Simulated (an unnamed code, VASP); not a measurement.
# Na in VASP and in the unnamed code

```
Na
1.0
    -1.97311    1.97311    1.97311
     1.97311   -1.97311    1.97311
     1.97311    1.97311   -1.97311
Na
1
Direct
  0.00000 0.00000 0.00000
```

Alike in both runs: task single point; functional LDA; k mesh 18 × 18 × 18; occupations fermi-dirac, width 0.1 eV; no spin polarisation.

```csv
,VASP,unnamed code
version,VASP 6.6.1,unnamed code
potentials or method,"VASP PAW LDA potentials, release 64 (Na_pv), cutoff 520 eV","plane waves (420 eV) with PAW, scalar-relativistic"
valence electrons in the cell,7,9
```

|  | VASP | unnamed code | unnamed code less VASP |
| --- | --- | --- | --- |
| pressure (GPa) | 0.9 | 0.9 | +0.01 |

LDA's correlation is that of Perdew and Zunger in VASP and of Perdew and Wang (1992) in the unnamed code. VASP's potentials hold 7 valence electrons a cell and the unnamed code's 9, so a difference there can come from the potentials and not from the codes.
